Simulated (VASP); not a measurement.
Runs of VASP 6.6.1 on PbF2. The structure is that of space group Fm-3m (No. 225), or close to it. The cells are those of the table. 

| task | level | spin | cell | k mesh | cutoff (eV) | smearing | gap on the mesh (eV) | pressure (GPa) | moment (μB) |
| --- | --- | --- | --- | --- | --- | --- | --- | --- | --- |
| single point | PBE | collinear, zero start | a = 4.183 Å, angles 60.0°, 3 atoms | 4 × 4 × 4 | 600 | gaussian 0.1 eV | 4.42 | 2.9 | 0.00 |
| single point | revPBE+D3(BJ) | off | a = 4.183 Å, angles 60.0°, 3 atoms | 4 × 4 × 4 | 600 | gaussian 0.1 eV | 4.52 | (a) | - |
| relaxation of the atoms | PBE+D3(BJ) | off | atoms relaxed from a = 4.183 Å, angles 60.0°, 3 atoms | 2 × 2 × 2 | 520 | gaussian 0.1 eV | 4.44 | 2.1 | - |
| single point | PBEsol | off | a = 4.183 Å, angles 60.0°, 3 atoms | 4 × 4 × 4 | 600 | gaussian 0.1 eV | 4.30 | (b) | - |
| single point | PBE | off | a = 4.203, b = 4.201, c = 4.120 Å, angles 60.5, 61.5, 59.8°, 3 atoms | 4 × 4 × 4 | 600 | gaussian 0.1 eV | 4.32 | 2.4 | - |
| single point | PBE | off | a = 4.183 Å, angles 60.0°, 3 atoms | 4 × 4 × 4 | 600 | methfessel-paxton 0.075 eV | 4.42 | 2.9 | - |
| single point | PBE | collinear | a = 4.183 Å, angles 60.0°, 3 atoms | 4 × 4 × 4 | 600 | gaussian 0.1 eV | 4.42 | 2.9 | 0.00 |

Alike in all rows: potentials or basis VASP PAW PBE potentials, release 64 (Pb_d, F).

Question: Fill in the values left out.

Answer: (a) 2.8; (b) -0.9.

Caveats: all runs use coarse meshes; spin-orbit coupling is left out, which moves the levels of the heavy elements; the PAW data sets were made with another functional, which shifts forces and pressure a little (at least some runs); the relaxation stopped at its first step, so nothing moved (at least some runs).

A k mesh can miss the band edges, and the runs leave out spin-orbit coupling on Pb.

Wall times with 3 atoms in the input: PBE+D3(BJ) relaxation, 13 s; revPBE+D3(BJ) single point, 24 s; PBEsol single point, 28 s; PBE single point (4 runs), 28 to 69 s each. They ran on one MPI rank of Intel Xeon 8259CL. Launch command: `mpirun -np 1 vasp_std > vasp.out`. This isn't a like-for-like benchmark. The hosts were shared with other jobs, which can slow a run.
